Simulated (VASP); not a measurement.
# Na (Im-3m) in VASP: notebook

Na is run at these levels: PBEsol; tasks: relaxation of cell and atoms, single point.

All numbers are computed with VASP 6.6.1; they aren't measurements. Logs are shortened: lines on timing, memory, paths and dates and some standing lists are left out, and cuts for length are marked.

## 1. The cell of the first run

The structure is cubic, space group Im-3m (No. 229). The conventional cell has a = 2.422 Å, b = 2.422 Å, c = 2.422 Å, α = 90.00°, β = 90.00°, γ = 90.00°. Within 2.8 Å of Na (site symmetry m-3m) lie 14 Na at 2.10 to 2.42 Å.

## 2. Relaxation of cell and atoms, PBEsol, target pressure 300 GPa, at which the enthalpy is minimised

The input, INCAR:

```
PREC     = Accurate       # precision mode
ENCUT    = 500            # plane-wave cutoff, eV
EDIFF    = 1E-7           # SCF threshold, eV
ISMEAR   = 0              # smearing method
SIGMA    = 0.1            # smearing width, eV
LREAL    = F              # projectors in reciprocal space
LASPH    = T              # aspherical terms in the spheres
NELM     = 120            # most SCF steps
ALGO     = Normal         # electronic algorithm
ISIF     = 3              # what is computed and relaxed
LWAVE    = F              # write WAVECAR
LCHARG   = F              # write CHGCAR
GGA      = PS             # functional
IBRION   = 2              # ionic algorithm
NSW      = 70             # ionic steps
EDIFFG   = -0.004         # ionic threshold
PSTRESS  = 3000.0       
GGA_COMPAT= F            
NELMIN   = 4
```

The input, KPOINTS:

```
regular mesh
0
Gamma
  22 22 22
```

The input, POSCAR:

```
Na
1.0
   -1.2111455385      1.2111455385      1.2111455385
    1.2111455385     -1.2111455385      1.2111455385
    1.2111455385      1.2111455385     -1.2111455385
Na
1
Direct
    0.0000000000      0.0000000000      0.0000000000
```

Potentials or basis: VASP PAW PBE potentials, release 64 (Na_pv).

On the command line:

```console
$ cat potpaw_PBE.64/Na_pv/POTCAR > POTCAR
$ mpirun -np 1 vasp_std > vasp.out
```

OUTCAR:

```text
PREC = Accurate
   ENCUT = 500
   EDIFF = 1E-7
   ISMEAR = 0
   LREAL = F
   LASPH = T
   NELM = 120
   ISIF = 3
   GGA = PS
   IBRION = 2
   NSW = 70
   EDIFFG = -0.004
   PSTRESS = 3000.0
   NELMIN = 4

 ion  position               nearest neighbor table
   1  0.000  0.000  0.000-

  LATTYP: Found a body centered cubic cell.
 ALAT       =     2.4222910770

  Lattice vectors:

 A1 = (  -1.2111455385,   1.2111455385,   1.2111455385)
 A2 = (   1.2111455385,  -1.2111455385,   1.2111455385)
 A3 = (   1.2111455385,   1.2111455385,  -1.2111455385)

Analysis of symmetry for initial positions (statically):
=====================================================================
 Subroutine PRICEL returns:
 Original cell was already a primitive cell.

 Routine SETGRP: Setting up the symmetry group for a
 body centered cubic supercell.

 Subroutine GETGRP returns: Found 48 space group operations
 (whereof 48 operations were pure point group operations)
 out of a pool of 48 trial point group operations.

The static configuration has the point symmetry O_h .

Analysis of symmetry for dynamics (positions and initial velocities):
=====================================================================
 Subroutine PRICEL returns:
 Original cell was already a primitive cell.

 Routine SETGRP: Setting up the symmetry group for a
 body centered cubic supercell.

 Subroutine GETGRP returns: Found 48 space group operations
 (whereof 48 operations were pure point group operations)
 out of a pool of 48 trial point group operations.

The dynamic configuration has the point symmetry O_h .

 Subroutine INISYM returns: Found 48 space group operations
 (whereof 48 operations are pure point group operations),
 and found     1 'primitive' translations

----------------------------------------------------------------------------------------

                                     Primitive cell

  volume of cell :       7.1064

  direct lattice vectors                    reciprocal lattice vectors
    -1.211145539  1.211145539  1.211145539     0.000000000  0.412832301  0.412832301
     1.211145539 -1.211145539  1.211145539     0.412832301  0.000000000  0.412832301
[... 84 lines left out ...]
   LREAL  =      F    real-space projection
   EDIFFG = -.4E-02   stopping-criterion for IOM
   NSW    =     70    number of steps for IOM
   IBRION =      2    ionic relax: 0-MD 1-quasi-New 2-CG
   NFREE  =      1    steps in history (QN), initial steepest desc. (CG)
   ISIF   =      3    stress and relaxation
   ISYM   =      2    0-nonsym 1-usesym 2-fastsym
   POTIM  = 0.5000    time-step for ionic-motion
   TEBEG  =    0.0;   TEEND  =   0.0 temperature during run
   PSTRESS= 3000.0 pullay stress
   NELECT =       7.0000    total number of electrons
   NUPDOWN=      -1.0000    fix difference up-down
   EMIN   =  10.00;   EMAX   =-10.00  energy-range for DOS
   EFERMI =   0.00;   METHOD = LEGACY
   ISMEAR =     0;   SIGMA  =   0.10  broadening in eV -4-tet -1-fermi 0-gaus
   EFERMI_NEDOS =   21; number of points for ismear=-14 and -15
   IALGO  =     38    algorithm
   IMIX   =      4    mixing-type and parameters
     AMIX     =   0.40;   BMIX     =  1.00
     AMIX_MAG =   1.60;   BMIX_MAG =  1.00
  volume/ion in A,a.u.               =       7.11        47.96
  Fermi-wavevector in a.u.,A,eV,Ry     =   1.628888  3.078152 36.100006  2.653276
  Thomas-Fermi vector in A             =   2.721445
   LORBIT       =      0    0 simple, 1 ext, 2 COOP (PROOUT), +10 PAW based schemes
   GGA     = PS    functional components
   LHFCALC =     F    Hartree Fock is set to
   AEXX    =    0.0000 exact exchange contribution
   IVDW    =     0    specifies the selected vdW correction
   LEPSILON=     F    determine dielectric tensor
   LRPA    =     F    only Hartree local field effects (RPA)
 conjugate gradient relaxation of ions
 non-spin polarized calculation
 Gauss-broadening in eV      SIGMA  =   0.10
  energy-cutoff  :      500.00
  volume of cell :        7.11
 maximum number of plane-waves:       191
   NGX =  7   NGY =  7   NGZ =  7

--------------------------------------- Ionic step        1  -------------------------------------------

 number of electron       7.0000013 magnetization

 Free energy of the ion-electron system (eV)
  ---------------------------------------------------
  ext. energy  EPLUGINS =         0.00000000
  ---------------------------------------------------
  free energy    TOTEN  =         5.38528446 eV

  energy without entropy =        5.38631881  energy(sigma->0) =        5.38580164

------------------------ aborting loop because EDIFF is reached ----------------------------------------

  FORCE on cell =-STRESS in cart. coord.  units (eV):
  Direction    XX          YY          ZZ          XY          YZ          ZX
  --------------------------------------------------------------------------------------
  -------------------------------------------------------------------------------------
  Total       13.4285866     13.4285866     13.4285866      0.0000000      0.0000000      0.0000000
  in kB     3027.5539650   3027.5539650   3027.5539650      0.0000000      0.0000000      0.0000000
  external PRESSURE =      27.5539650 kB  Pullay stress =    3000.0000000 kB
[... 61 lines left out ...]
--------------------------------------- Ionic step        3  -------------------------------------------

 number of electron       7.0000013 magnetization

 Free energy of the ion-electron system (eV)
  ---------------------------------------------------
  ext. energy  EPLUGINS =         0.00000000
  ---------------------------------------------------
  free energy    TOTEN  =         5.33942744 eV

  energy without entropy =        5.34046117  energy(sigma->0) =        5.33994431

 E-fermi :  14.2284     XC(G=0): -13.2584

 val. band max:       14.1993323577   @ k =   0.2727   0.2273   0.0000
 cond. band min:      14.2314897522   @ k =  -0.4091   0.4545   0.0455
 fundamental gap:      0.0321573945
 Fermi energy:        14.2284026551

 k-point     1 :       0.0000    0.0000    0.0000
  band No.  band energies     occupation
      1     -14.0579      2.00000
      2     -14.0579      2.00000
      3     -14.0579      2.00000
      4       5.4699      2.00000
      5      39.3023      0.00000
      6      39.3023      0.00000
      7      39.3023      0.00000
[... 221 lines left out ...]
 k-point    24 :       0.1364    0.0909    0.0000
  band No.  band energies     occupation
      1     -15.3197      2.00000
      2     -14.3103      2.00000
      3     -14.1515      2.00000
      4       7.8471      2.00000
      5      29.5227      0.00000
      6      32.0067      0.00000
      7      39.2522      0.00000

 [... further k-points ...]
[... 5 lines left out ...]
  --------------------------------------------------------------------------------------
  -------------------------------------------------------------------------------------
  Total       13.3518815     13.3518815     13.3518815      0.0000000      0.0000000     -0.0000000
  in kB     2999.9684595   2999.9684595   2999.9684595      0.0000000      0.0000000     -0.0000000
  external PRESSURE =      -0.0315405 kB  Pullay stress =    3000.0000000 kB
[... 20 lines left out ...]
  energy  without entropy=        5.3404611676  energy(sigma->0) =        5.33994431

  enthalpy is  TOTEN    =        18.6914493146 eV   P V=       13.3520218720

 reached required accuracy - stopping structural energy minimisation
```

CONTCAR:

```text
Na
   1.00000000000000
    -1.2125289704441042    1.2125289704441042    1.2125289704441042
     1.2125289704441042   -1.2125289704441042    1.2125289704441042
     1.2125289704441042    1.2125289704441042   -1.2125289704441042
  Na
     1
Direct
     0.0000000000000000    0.0000000000000000    0.0000000000000000

  0.00000000E+00  0.00000000E+00  0.00000000E+00
```

It took 17 s on 1 thread of Intel Xeon 8481C, shared host; peak memory 0.12 GiB.

Results:

| Item | Value |
| --- | --- |
| Free energy | 5.3394 eV |
| Relaxed volume | 7.13 Å³/atom |
| Relaxed cell | a = 2.100 Å, b = 2.100 Å, c = 2.100 Å, α = 109.47°, β = 109.47°, γ = 109.47° |
| Space group after relaxing (to 0.1 Å) | Im-3m (No. 229) |
| Energy change on relaxing (the run minimises the enthalpy) | -45.9 meV/atom |
| Ionic steps | 3 |
| Pressure after relaxing | 300.0 GPa |
| Band gap on the k mesh | zero (an odd number of electrons rules out a gap without spin polarisation) |

Step by step:
| step | energy change (eV) | largest force (eV/Å) | pressure (GPa) | volume (Å³) |
| --- | --- | --- | --- | --- |
| 1 | 0.0000 | 0.0000 | 302.76 | 7.11 |
| 2 | -0.2333 | 0.0000 | 288.77 | 7.23 |
| 3 | -0.0459 | 0.0000 | 300.00 | 7.13 |

Final structure:
```
Na
1.0
    -1.21253    1.21253    1.21253
     1.21253   -1.21253    1.21253
     1.21253    1.21253   -1.21253
Na
1
Direct
  0.00000 0.00000 0.00000
```

Caveat: the cell is relaxed towards a set pressure, so the run minimises the enthalpy, not the energy; the PAW data sets were made with another functional, which shifts forces and pressure a little.

## 3. Single point, PBEsol

The input, INCAR:

```
SYSTEM = Na
PREC = Accurate
ENCUT = 500
EDIFF = 1E-6
ISMEAR = 0
SIGMA = 0.1
LREAL = .FALSE.
LASPH = .TRUE.
NELM = 120
ALGO = Normal
ISIF = 2
LWAVE = .FALSE.
LCHARG = .FALSE.
GGA = PS
NBANDS = 10
GGA_COMPAT = .FALSE.
```

The input, KPOINTS:

```
regular mesh
0
G
  22 22 22
  0 0 0
```

POSCAR is that of step 2.

Potentials or basis: VASP PAW PBE potentials, release 64 (Na_pv).

On the command line:

```console
$ cat potpaw_PBE.64/Na_pv/POTCAR > POTCAR
$ mpirun -np 1 vasp_std > vasp.out
```

It took 9.4 s on 1 thread of Intel Xeon 8481C, shared host; peak memory 0.13 GiB.

Results (log left out):

| Property | Result |
| --- | --- |
| Free energy | 5.3853 eV |
| Pressure | 302.7 GPa |
| Band gap on the k mesh | zero (an odd number of electrons rules out a gap without spin polarisation) |

Levels at points of the mesh, in eV from the Fermi level:
```tsv
k point	band 1	band 2	band 3	band 4	band 5	band 6	band 7	band 8
(0.00, 0.00, 0.00)	-28.31	-28.31	-28.31	-8.77	25.10	25.10	25.10	28.38
(0.50, 0.00, 0.00)	-31.74	-29.13	-28.40	1.55	2.28	14.68	22.56	28.70
(0.50, 0.50, 0.50)	-30.26	-30.26	-30.26	3.77	3.77	14.96	14.96	14.96
```

Caveat: atoms lie so close that the PAW spheres overlap strongly, which falsifies energies and pressures; the cell stands under pressure; the PAW data sets were made with another functional, which shifts forces and pressure a little.

(Continued in part 2 of 3.)

The gap in the log of VASP goes by the Fermi energy; the results here count the filled bands.